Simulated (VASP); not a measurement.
Wanted: the native input for a VASP 6.6.1 run.

| Property | Result |
| --- | --- |
| Task | relaxation of cell and atoms |
| Functional | PBE |
| Potentials or basis | VASP PAW PBE potentials, release 64 (Sn_d, B, Hg, N) |
| Cutoff | 600 eV |
| k mesh | 10 × 6 × 6 |
| Occupations | gaussian, width 0.1 eV |
| Spin | no spin polarisation |
| Dipole correction | no |
| Further INCAR settings | ALGO = Normal; EDIFF = 1e-06; IBRION = 2; EDIFFG = -0.01; NSW = 100; ISIF = 3 |

The structure of Sn2HgBN3 lies in POSCAR:

```
Sn2HgBN3
1.0
    3.3005760212      0.0000000000      0.0000000000
    0.0000000000      3.3520833989      4.5718622843
    0.0000000000     -3.3520833989      4.5718622843
Sn B Hg N
2 1 1 3
Direct
    0.5000000000      0.9276829543      0.4349578363
    0.5000000000      0.4349578363      0.9276829543
    0.0000000000      0.9330922088      0.9330922088
    0.0000000000      0.3982609149      0.3982609149
    0.0000000000      0.7691080988      0.7691080988
    0.0000000000      0.2076200388      0.8292778781
    0.0000000000      0.8292778781      0.2076200388
```

The cell was generated, and may not be a known phase.

One way to write it, as run:

INCAR

```
PREC = Accurate
ENCUT = 600
EDIFF = 1E-6
ISMEAR = 0
SIGMA = 0.1
LREAL = F
LASPH = T
NELM = 100
ALGO = Normal
ISIF = 3
LWAVE = F
LCHARG = F
GGA = PE
IBRION = 2
NSW = 100
EDIFFG = -0.01
```

KPOINTS

```
Automatic mesh
0
Gamma
  10 6 6
```

Potentials or basis: VASP PAW PBE potentials, release 64 (Sn_d, B, Hg, N).

Command:

```bash
$ cat potpaw_PBE.64/Sn_d/POTCAR potpaw_PBE.64/B/POTCAR potpaw_PBE.64/Hg/POTCAR potpaw_PBE.64/N/POTCAR > POTCAR
$ mpirun -np 1 vasp_std > vasp.out
```

Results of the run:

```json
{
 "Relaxed volume": "14.57 Å³/atom",
 "Relaxed cell": "a = 3.323 Å, b = 5.684 Å, c = 5.684 Å, α = 71.85°, β = 90.00°, γ = 90.00°",
 "Space group after relaxing (to 0.1 Å)": "Amm2 (No. 38)",
 "Energy gained by relaxing": "1.0 meV/atom",
 "Ionic steps": "13",
 "Pressure after relaxing": "0.0 GPa",
 "Largest force after relaxing": "0.010 eV/Å",
 "Band gap on the k mesh": "zero (bands 29 and 30 overlap by 1.21 eV)"
}
```

Caveat: spin-orbit coupling is left out, which moves the levels of the heavy elements.

It took 29 min on 1 thread of Intel(R) Xeon(R) Platinum 8488C (Sapphire Rapids), on a shared host, peak memory 0.5 GiB.
